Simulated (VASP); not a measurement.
**WSe2: single point with PBE+D3(BJ)**

WSe2, a slab with vacuum:

```
W Se
1.0
     3.28575    0.00000    0.00000
    -1.64288    2.84555    0.00000
     0.00000    0.00000   24.23742
W Se
2 4
Direct
  0.00000 0.00000 0.25516
  0.00000 0.00000 0.51008
  0.33333 0.66667 0.32465
  0.33333 0.66667 0.18566
  0.66667 0.33333 0.57958
  0.66667 0.33333 0.44059
```

This cell differs from its parent crystal: layers slid over each other.

- Program: VASP 6.6.1
- Task: single point
- Functional: PBE
- Dispersion: D3(BJ)
- Potentials or basis: VASP PAW PBE potentials, release 64 (W_sv, Se)
- Cutoff: 400 eV
- k mesh: 9 × 9 × 1
- Occupations: gaussian, width 0.05 eV
- Spin: no spin polarisation

```json
{
  "Largest force": "0.229 eV/Å",
  "Band gap on the k mesh": "1.20 eV (least direct gap 1.64 eV)",
  "Dispersion energy per atom": "-0.412 eV"
}
```

Forces in eV/Å, atoms in the order of the input:
```
W    0.000  0.000  0.059
W    0.000  0.000 -0.059
Se   0.000  0.000 -0.229
Se   0.000  0.000 -0.055
Se   0.000  0.000  0.055
Se   0.000  0.000  0.229
```

Levels at points of the mesh, in eV from the valence-band top:
```tsv
k point	band 23	band 24	band 25	band 26	band 27	band 28	band 29	band 30
(0.00, 0.00, 0.00)	-1.53	-1.53	-0.96	0.00	2.45	2.45	2.68	2.68
```

Run time: 2.6 min on 1 thread of Intel Xeon 8481C, on a shared host, peak memory 0.31 GiB.

Caveat: the cell differs from its parent crystal (layers slid over each other); spin-orbit coupling is left out, which moves the levels of the heavy elements.
